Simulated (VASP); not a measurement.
# Te (Fd-3m) in VASP: further runs

Runs on Te. Level: PBEsol. Tasks: single point.

All numbers are computed with VASP 6.6.1; they aren't measurements. Logs are shortened: lines on timing, memory, paths and dates and some standing lists are left out, and cuts for length are marked.

## Step 1: The cell of the first run

The structure is cubic, space group Fd-3m (No. 227). The conventional cell has a = 5.327 Å, b = 5.327 Å, c = 5.327 Å, α = 90.00°, β = 90.00°, γ = 90.00°. Te (site symmetry -43m) has 4 Te at 2.31 Å within 3.0 Å.

This isn't the form of Te at room conditions, which is trigonal, of chains.

## Step 2: Single point, PBEsol (18.90 Å³/atom)

The input, INCAR:

```
SYSTEM = Te
  PREC = Accurate
  ENCUT = 520
  EDIFF = 1E-6
  ISMEAR = -1
  SIGMA = 0.1
  LREAL = .False.
  LASPH = .True.
  NELM = 60
  ALGO = Normal
  ISIF = 2
  LWAVE = .False.
  LCHARG = .False.
  GGA = PS
  NBANDS = 13
```

The input, KPOINTS:

```
regular mesh
0
Gamma
  10 10 10
  0 0 0
```

The input, POSCAR:

```
Te
1.0
    0.0000000000      2.6635059614      2.6635059614
    2.6635059614      0.0000000000      2.6635059614
    2.6635059614      2.6635059614      0.0000000000
Te
2
Direct
   -0.1250000000     -0.1250000000     -0.1250000000
    0.1250000000      0.1250000000      0.1250000000
```

Potentials or basis: VASP PAW PBE potentials, release 64 (Te).

On the command line:

```bash
$ cat potpaw_PBE.64/Te/POTCAR > POTCAR
$ mpirun -np 1 vasp_std > vasp.out
```

OUTCAR:

```text
SYSTEM = Te
   PREC = Accurate
   ENCUT = 520
   EDIFF = 1E-6
   ISMEAR = -1
   LREAL = .False.
   LASPH = .True.
   NELM = 60
   ISIF = 2
   GGA = PS

 ion  position               nearest neighbor table
   1  0.875  0.875  0.875-   2 2.31   2 2.31   2 2.31   2 2.31
   2  0.125  0.125  0.125-   1 2.31   1 2.31   1 2.31   1 2.31

  LATTYP: Found a face centered cubic cell.
 ALAT       =     5.3270119228

  Lattice vectors:

 A1 = (   0.0000000000,   2.6635059614,   2.6635059614)
 A2 = (   2.6635059614,   0.0000000000,   2.6635059614)
 A3 = (   2.6635059614,   2.6635059614,   0.0000000000)

Analysis of symmetry for initial positions (statically):
=====================================================================
 Subroutine PRICEL returns:
 Original cell was already a primitive cell.

 Routine SETGRP: Setting up the symmetry group for a
 face centered cubic supercell.

 Subroutine GETGRP returns: Found 48 space group operations
 (whereof 12 operations were pure point group operations)
 out of a pool of 48 trial point group operations.

The static configuration has the point symmetry D_3d.
 The point group associated with its full space group is O_h .

Analysis of symmetry for dynamics (positions and initial velocities):
=====================================================================
 Subroutine PRICEL returns:
 Original cell was already a primitive cell.

 Routine SETGRP: Setting up the symmetry group for a
 face centered cubic supercell.

 Subroutine GETGRP returns: Found 48 space group operations
 (whereof 12 operations were pure point group operations)
 out of a pool of 48 trial point group operations.

The dynamic configuration has the point symmetry D_3d.
 The point group associated with its full space group is O_h .

 Subroutine INISYM returns: Found 48 space group operations
 (whereof 12 operations are pure point group operations),
 and found     1 'primitive' translations

----------------------------------------------------------------------------------------

                                     Primitive cell

  volume of cell :      37.7912

  direct lattice vectors                    reciprocal lattice vectors
     0.000000000  2.663505961  2.663505961    -0.187722501  0.187722501  0.187722501
     2.663505961  0.000000000  2.663505961     0.187722501 -0.187722501  0.187722501
     2.663505961  2.663505961  0.000000000     0.187722501  0.187722501 -0.187722501

  length of vectors
     3.766766254  3.766766254  3.766766254     0.325144909  0.325144909  0.325144909

  position of ions in fractional coordinates (direct lattice)
     0.875000000  0.875000000  0.875000000
     0.125000000  0.125000000  0.125000000

  ion indices of the primitive-cell ions
   primitive index   ion index
                 1           1
                 2           2

----------------------------------------------------------------------------------------

 KPOINTS: regular mesh

Automatic generation of k-mesh.
 Grid dimensions read from file:
 generate k-points for:   10   10   10

 Generating k-lattice:

  Cartesian coordinates                     Fractional coordinates (reciprocal lattice)
    -0.018772250  0.018772250  0.018772250     0.100000000  0.000000000  0.000000000
     0.018772250 -0.018772250  0.018772250     0.000000000  0.100000000  0.000000000
     0.018772250  0.018772250 -0.018772250     0.000000000  0.000000000  0.100000000

  Length of vectors
     0.032514491  0.032514491  0.032514491

  Shift w.r.t. Gamma in fractional coordinates (k-lattice)
     0.000000000  0.000000000  0.000000000

 Subroutine IBZKPT returns following result:
 ===========================================

 Found     47 irreducible k-points:

 Following reciprocal coordinates:
            Coordinates               Weight
  0.000000  0.000000  0.000000      1.000000
  0.100000  0.000000  0.000000      8.000000
  0.200000  0.000000  0.000000      8.000000
  0.300000  0.000000  0.000000      8.000000
  0.400000  0.000000  0.000000      8.000000
  0.500000  0.000000  0.000000      4.000000
[... 16 lines left out ...]
  0.300000  0.300000  0.000000      6.000000
  0.400000  0.300000  0.000000     24.000000
 [... further k-points ...]
   k-points           NKPTS =     47   k-points in BZ     NKDIM =     47   number of bands    NBANDS=     13
   number of dos      NEDOS =    301   number of ions     NIONS =      2
   total plane-waves  NPLWV =  21952
   dimension x,y,z NGX =    28 NGY =   28 NGZ =   28
   dimension x,y,z NGXF=    56 NGYF=   56 NGZF=   56
   ions per type =               2
   NGX,Y,Z   is equivalent  to a cutoff of  12.36, 12.36, 12.36 a.u.
   NGXF,Y,Z  is equivalent  to a cutoff of  24.72, 24.72, 24.72 a.u.
 SYSTEM =  Te
   PREC   = accura    normal or accurate (medium, high low for compatibility)
   ISTART =      0    job   : 0-new  1-cont  2-samecut
   ICHARG =      2    charge: 1-file 2-atom 10-const
   ISPIN  =      1    spin polarized calculation?
   LNONCOLLINEAR =      F non collinear calculations
   LSORBIT =      F    spin-orbit coupling
   LASPH  =      T    aspherical Exc in radial PAW
   ENCUT  =  520.0 eV  38.22 Ry    6.18 a.u.   7.00  7.00  7.00*2*pi/ulx,y,z
   NELM   =     60;   NELMIN=  2; NELMDL= -5     # of ELM steps
   EDIFF  = 0.1E-05   stopping-criterion for ELM
   LREAL  =      F    real-space projection
   EDIFFG = 0.1E-04   stopping-criterion for IOM
   NSW    =      0    number of steps for IOM
   IBRION =     -1    ionic relax: 0-MD 1-quasi-New 2-CG
   NFREE  =      0    steps in history (QN), initial steepest desc. (CG)
   ISIF   =      2    stress and relaxation
   ISYM   =      2    0-nonsym 1-usesym 2-fastsym
   POTIM  = 0.5000    time-step for ionic-motion
   TEBEG  =    0.0;   TEEND  =   0.0 temperature during run
   PSTRESS=    0.0 pullay stress
   NELECT =      12.0000    total number of electrons
   NUPDOWN=      -1.0000    fix difference up-down
   EMIN   =  10.00;   EMAX   =-10.00  energy-range for DOS
   EFERMI =   0.00;   METHOD = LEGACY
   ISMEAR =    -1;   SIGMA  =   0.10  broadening in eV -4-tet -1-fermi 0-gaus
   EFERMI_NEDOS =   21; number of points for ismear=-14 and -15
   IALGO  =     38    algorithm
   IMIX   =      4    mixing-type and parameters
     AMIX     =   0.40;   BMIX     =  1.00
     AMIX_MAG =   1.60;   BMIX_MAG =  1.00
  volume/ion in A,a.u.               =      18.90       127.51
  Fermi-wavevector in a.u.,A,eV,Ry     =   1.116876  2.110589 16.972067  1.247412
  Thomas-Fermi vector in A             =   2.253494
   LORBIT       =      0    0 simple, 1 ext, 2 COOP (PROOUT), +10 PAW based schemes
   GGA     = PS    functional components
   LHFCALC =     F    Hartree Fock is set to
   AEXX    =    0.0000 exact exchange contribution
   IVDW    =     0    specifies the selected vdW correction
   LEPSILON=     F    determine dielectric tensor
   LRPA    =     F    only Hartree local field effects (RPA)
 non-spin polarized calculation
  energy-cutoff  :      520.00
  volume of cell :       37.79
 maximum number of plane-waves:      1034
   NGX = 13   NGY = 13   NGZ = 13

 number of electron      12.0000001 magnetization

 Free energy of the ion-electron system (eV)
  ---------------------------------------------------
  ext. energy  EPLUGINS =         0.00000000
  ---------------------------------------------------
  free energy    TOTEN  =         5.58115951 eV

  energy without entropy =        5.61123728  energy(sigma->0) =        5.59619840

 E-fermi :  15.2603     XC(G=0): -11.7547

 val. band max:       15.2492873809   @ k =   0.5000   0.1000   0.0000
 cond. band min:      15.4258542428   @ k =  -0.4000   0.4000   0.2000
 fundamental gap:      0.1765668619
 Fermi energy:        15.2602530459

 k-point     1 :       0.0000    0.0000    0.0000
  band No.  band energies     occupation
      1      -5.6137      2.00000
      2       9.8169      2.00000
      3       9.8169      2.00000
      4       9.8169      2.00000
      5      11.9632      2.00000
      6      13.0956      2.00000
      7      13.0956      2.00000
      8      13.0956      2.00000
      9      17.8425      0.00000
     10      20.9434      0.00000
     11      20.9434      0.00000
     12      21.6865      0.00000
     13      21.6865      0.00000

 k-point     2 :       0.1000    0.0000    0.0000
  band No.  band energies     occupation
      1      -5.4624      2.00000
      2       8.0804      2.00000
      3       9.5221      2.00000
      4       9.5221      2.00000
      5      12.3564      2.00000
      6      13.4700      2.00000
      7      13.4700      2.00000
      8      14.1659      1.99996
      9      18.4965      0.00000
     10      20.0630      0.00000
     11      20.0630      0.00000
     12      21.3254      0.00000
     13      22.9972      0.00000

 k-point     3 :       0.2000    0.0000    0.0000
  band No.  band energies     occupation
      1      -5.0170      2.00000
      2       5.6500      2.00000
      3       8.9467      2.00000
      4       8.9467      2.00000
      5      12.0137      2.00000
      6      14.1713      1.99996
      7      14.1713      1.99996
      8      16.3624      0.00003
      9      19.3387      0.00000
     10      19.5225      0.00000
     11      19.5225      0.00000
     12      21.6822      0.00000
     13      24.9288      0.00000
[... 305 lines left out ...]
 k-point    23 :       0.3000    0.3000    0.0000
  band No.  band energies     occupation
      1      -3.8121      2.00000
      2       3.4729      2.00000
      3       6.7933      2.00000
      4       6.7933      2.00000
      5      11.4227      2.00000
      6      13.3775      2.00000
      7      18.1630      0.00000
      8      18.1630      0.00000
      9      20.3856      0.00000
     10      22.1257      0.00000
     11      23.1811      0.00000
     12      24.8544      0.00000
     13      24.8544      0.00000

 k-point    24 :       0.4000    0.3000    0.0000
  band No.  band energies     occupation
      1      -3.1001      2.00000
      2       2.2074      2.00000
      3       6.1158      2.00000
      4       6.5014      2.00000
      5      11.7149      2.00000
      6      13.2057      2.00000
      7      18.3493      0.00000
      8      18.7520      0.00000
      9      22.4640      0.00000
     10      22.8330      0.00000
     11      23.7241      0.00000
     12      25.0788      0.00000
     13      25.2901      0.00000

 [... further k-points ...]

------------------------ aborting loop because EDIFF is reached ----------------------------------------

  FORCE on cell =-STRESS in cart. coord.  units (eV):
  Direction    XX          YY          ZZ          XY          YZ          ZX
  --------------------------------------------------------------------------------------
  -------------------------------------------------------------------------------------
  Total       37.1271555     37.1271555     37.1271555      0.0000000     -0.0000000      0.0000000
  in kB     1574.0236150   1574.0236150   1574.0236150      0.0000000     -0.0000000      0.0000000
  external PRESSURE =    1574.0236150 kB  Pullay stress =       0.0000000 kB

 VOLUME and BASIS-vectors are now :
 -----------------------------------------------------------------------------
  energy-cutoff  :      520.00
  volume of cell :       37.79
      direct lattice vectors                 reciprocal lattice vectors
     0.000000000  2.663505961  2.663505961    -0.187722501  0.187722501  0.187722501
     2.663505961  0.000000000  2.663505961     0.187722501 -0.187722501  0.187722501
     2.663505961  2.663505961  0.000000000     0.187722501  0.187722501 -0.187722501

 POSITION                                       TOTAL-FORCE (eV/Angst)
 -----------------------------------------------------------------------------------
      4.66114      4.66114      4.66114         0.000000      0.000000      0.000000
      0.66588      0.66588      0.66588        -0.000000     -0.000000     -0.000000
 -----------------------------------------------------------------------------------
    total drift:                               -0.000000     -0.000000     -0.000000

  FREE ENERGIE OF THE ION-ELECTRON SYSTEM (eV)
  ---------------------------------------------------
  free  energy   TOTEN  =         5.5811595093 eV

  energy  without entropy=        5.6112372819  energy(sigma->0) =        5.59619840
```

Run time: 12 s. Hardware: 1 thread of Intel Xeon Platinum 8488C (Sapphire Rapids), shared host; peak memory 0.16 GiB.

What came out:

| Property | Result |
| --- | --- |
| Free energy | 5.5812 eV |
| Pressure | 157.4 GPa |
| Band gap on the k mesh | zero (bands 6 and 7 overlap by 3.81 eV) |

Caveat: the cell stands under pressure; the PAW data sets were made with another functional, which shifts forces and pressure a little; spin-orbit coupling is left out, which moves the levels of the heavy elements.

## Step 3: Single point, PBEsol (18.90 Å³/atom)

The input, INCAR:

```
ALGO = Normal ; EDIFF = 1E-7
ENCUT = 520 ; GGA = PS
ISIF = 2 ; ISMEAR = -1
LASPH = True ; LCHARG = False
LREAL = False ; LWAVE = False
NBANDS = 13 ; NELM = 60
PREC = Accurate ; SIGMA = 0.1
```

The input, KPOINTS:

```
k-points
0
Gamma
  10 10 10
```

POSCAR is that of step 2.

Potentials or basis: VASP PAW PBE potentials, release 64 (Te).

On the command line:

```bash
$ cat potpaw_PBE.64/Te/POTCAR > POTCAR
$ mpirun -np 1 vasp_std > vasp.out
```

It took 13 s on 1 thread of Intel Xeon Platinum 8488C (Sapphire Rapids), shared host; peak memory 0.16 GiB.

The run converged. Its results:

```
Free energy            : 5.5812 eV
Pressure               : 157.4 GPa
Band gap on the k mesh : zero (bands 6 and 7 overlap by 3.81 eV)
```

Levels at points of the mesh, in eV from the Fermi level:
```
           k point  band 2  band 3  band 4  band 5  band 6  band 7  band 8  band 9  band 10  band 11
(0.00, 0.00, 0.00)   -5.44   -5.44   -5.44   -3.30   -2.16   -2.16   -2.16    2.58     5.68     5.68
(0.50, 0.00, 0.00)  -14.38   -7.30   -7.30   -3.93   -0.55   -0.55    2.85    7.02     7.02     7.49
(0.50, 0.50, 0.00)  -16.00   -9.33   -9.33   -3.70   -3.70    6.52    6.52    8.78     8.78     9.03
```

Caveat: the cell stands under pressure; the PAW data sets were made with another functional, which shifts forces and pressure a little; spin-orbit coupling is left out, which moves the levels of the heavy elements.

(Continued in part 2 of 2.)

The gap in the log of VASP goes by the Fermi energy; the results here count the filled bands.